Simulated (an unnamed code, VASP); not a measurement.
## Pd: VASP beside the unnamed code

Contents of INCAR:

```
SYSTEM = Pd
  PREC = Accurate
  ENCUT = 520
  EDIFF = 1E-7
  ISMEAR = 0
  SIGMA = 0.1
  LREAL = .FALSE.
  LASPH = .TRUE.
  NELM = 100
  ALGO = Fast
  ISIF = 2
  LWAVE = .FALSE.
  LCHARG = .FALSE.
  GGA = PS
  NBANDS = 28
```

The input KPOINTS:

```
regular mesh
0
G
  6 6 2
  0 0 0
```

File POSCAR:

```
Pd
1.0
    2.7862087092      0.0000000000      0.0000000000
   -1.3931043546      2.4129275224      0.0000000000
    0.0000000000      0.0000000000      9.0997079698
Pd
4
Direct
    0.0000000000      0.0000000000      0.0000000000
    0.0000000000      0.0000000000      0.5000000000
    0.3333333333      0.6666666667      0.2500000000
    0.6666666667      0.3333333333      0.7500000000
```

Input for the unnamed code:

```yaml
crystal:
  lattice:
    - [2.7862087092, 0.0, 0.0]
    - [-1.3931043546, 2.4129275224, 0.0]
    - [0.0, 0.0, 9.0997079698]
  atoms:
    - { symbol: Pd, position: [0.0, 0.0, 0.0] }
    - { symbol: Pd, position: [0.0, 0.0, 0.5] }
    - { symbol: Pd, position: [0.3333333333, 0.6666666667, 0.25] }
    - { symbol: Pd, position: [0.6666666667, 0.3333333333, 0.75] }
basis:
  ecutwfc: 420
kpoints:
  mp_grid: { grid: [6, 6, 2] }
hamiltonian:
  xc: pbesol
scf:
  occupations: { method: gaussian, width: 0.1 }
output:
  forces: true
  stress: true
  eigenvalues: true
```

Alike in both runs: task single point; functional PBEsol; k mesh 6 × 6 × 2; occupations gaussian, width 0.1 eV; no spin polarisation.

|  | VASP | unnamed code |
| --- | --- | --- |
| version | VASP 6.6.1 | unnamed code |
| potentials or method | VASP PAW PBE potentials, release 64 (Pd) | scalar-relativistic, plane waves, PAW |
| plane-wave cutoff (eV) | 520 | 420 |
| valence electrons in the cell | 40 | 72 |

|  | VASP | unnamed code | unnamed code less VASP |
| --- | --- | --- | --- |
| gap on the k mesh at the Fermi level (eV) | none | none | - |
| pressure (GPa) | -9.7 | -9.4 | +0.29 |
| traceless stress, the component that is largest in VASP (GPa) | 1.72 | 1.74 | +0.020 |

VASP's potentials were made for PBE, not for PBEsol. A gap of «none» marks a metal or a gap that the smearing closes. The functional is the same, so the differences come from potentials, cutoffs and numerics. VASP's potentials hold 40 valence electrons a cell and the unnamed code's 72, so a difference there can come from the potentials and not from the codes.

The k mesh is coarse, so the values compare programs but aren't converged.

How long it took:

- unnamed code: 1.5 s of wall time on 1 thread of an Arm Neoverse V2, started by `dft run input.yaml --threads 1 --pin off --max-ram 2560MiB --backend cpu --events-out ev --progress --plain --runs-dir out`.

Each time is that of a single run on a shared host, so it is rough. A run may also have computed things that aren't shown. The unnamed code was a development build.
